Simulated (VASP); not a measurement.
Input of a VASP 6.6.1 run:

The input POSCAR:

```
Ga12O17
1.0
    0.0000000000      9.2496621800      0.0000000000
   -1.3977182400      0.0000000000      5.7085775500
    6.2279771500     -1.5416103600      0.0067278600
Ga O
12 17
Direct
    0.1039643700      0.6828273300      0.6825703700
    0.2005629400      0.3216329300      0.3314450400
    0.3035057700      0.1521776900      0.8120472300
    0.0287898700      0.7889898800      0.1801408600
    0.4515416000      0.6575898600      0.6876308700
    0.5751852400      0.3205225300      0.3287037700
    0.6374576300      0.1893673900      0.8297202300
    0.3408509600      0.6030841600      0.0876723500
    0.7830806500      0.6902130600      0.6947978500
    0.8851991300      0.3038394100      0.3210872500
    0.9720543600      0.2090212000      0.8283683600
    0.6924566200      0.7857755400      0.1835292500
    0.1708404700      0.7522877200      0.0115363700
    0.1760202600      0.2634947200      1.0016343400
    0.2807498200      0.4034704100      0.6639298400
    0.0547130300      0.5580372200      0.3488928100
    0.0558592500      0.0998238800      0.3353296900
    0.2784701500      0.8507733200      0.6538944000
    0.4948783500      0.7336778700      0.0139739700
    0.4943460800      0.2446767200      1.0039982900
    0.6048558000      0.4131249200      0.6547546300
    0.3886957800      0.4890463500      0.3434476800
    0.6058803500      0.8753391000      0.6749510800
    0.8323085500      0.7365132300      0.0138427200
    0.8328082800      0.2480362400      0.9992324500
    0.9433284900      0.4353896700      0.6579166600
    0.7266692300      0.5609008900      0.3561878800
    0.7218020800      0.0979243000      0.3342952100
    0.9460819300      0.8946617300      0.6817008400
```

Contents of INCAR.step1:

```
SYSTEM = Ga12O17
ALGO = Normal ; EDIFF = 1E-5
ENCUT = 520 ; GGA = PE
GGA_COMPAT = .FALSE. ; ISIF = 2
ISMEAR = -1 ; LASPH = .TRUE.
LCHARG = .FALSE. ; LREAL = .FALSE.
LWAVE = .TRUE. ; NBANDS = 149
NELECT = 256.0 ; NELM = 120
PREC = Accurate ; SIGMA = 0.01
```

The input INCAR.step2:

```
SYSTEM = Ga12O17
ALGO = Normal ; EDIFF = 1E-6
ENCUT = 520 ; GGA = PE
GGA_COMPAT = .FALSE. ; HFSCREEN = 0.2079
ISIF = 2 ; ISMEAR = -1
ISTART = 1 ; LASPH = .TRUE.
LCHARG = .FALSE. ; LHFCALC = .TRUE.
LREAL = .FALSE. ; LWAVE = .FALSE.
NBANDS = 149 ; NELECT = 256.0
NELM = 120 ; PREC = Accurate
PRECFOCK = Fast ; SIGMA = 0.01
```

KPOINTS

```
Automatic mesh
0
Gamma
  1 1 1
  0.25 0.25 0.25
```

Potentials or basis: VASP PAW PBE potentials, release 64 (Ga_d, O).

Launch:

```sh
$ cat potpaw_PBE.64/Ga_d/POTCAR potpaw_PBE.64/O/POTCAR > POTCAR
$ cp INCAR.step1 INCAR
$ mpirun -np 1 vasp_std > vasp.out
$ cp INCAR.step2 INCAR
$ mpirun -np 1 vasp_std > vasp.out
```

Task: What does it give for the largest force?

Result: 0.369 eV/Å.

Forces in eV/Å, atoms in the order of the input:
```
Ga  -0.087 -0.112  0.069
Ga   0.025 -0.261  0.173
Ga  -0.029 -0.004 -0.004
Ga   0.006 -0.053  0.061
Ga  -0.010  0.044  0.043
Ga   0.050  0.267  0.169
Ga  -0.023  0.066  0.004
Ga   0.009  0.003  0.138
Ga  -0.029  0.044  0.060
Ga   0.044  0.003 -0.036
Ga  -0.052 -0.086 -0.043
Ga   0.023  0.063  0.040
O    0.097  0.042 -0.320
O   -0.098  0.068 -0.022
O    0.069  0.035 -0.079
O    0.005  0.104 -0.019
O   -0.291  0.071  0.038
O    0.342 -0.023  0.135
O    0.079 -0.057 -0.266
O   -0.111 -0.037 -0.025
O   -0.008 -0.074 -0.075
O   -0.236 -0.034 -0.086
O    0.277  0.016  0.036
O    0.063  0.013  0.079
O   -0.088 -0.007 -0.066
O    0.048  0.053 -0.047
O   -0.042 -0.111 -0.023
O   -0.298 -0.071  0.037
O    0.267  0.039  0.030
```

Caveat: the k points lie up to 1.10 Å⁻¹ apart, too coarse for converged energies, forces and pressures; the cell carries a net charge on a neutralising background, which shifts energy and pressure; the PAW data sets were made with another functional, which shifts forces and pressure a little.

Run time: the HSE06 single point behind this (29 atoms in its input) took 17 min on one MPI rank of Intel Xeon Platinum 8375C (Ice Lake). The host was shared with other jobs.
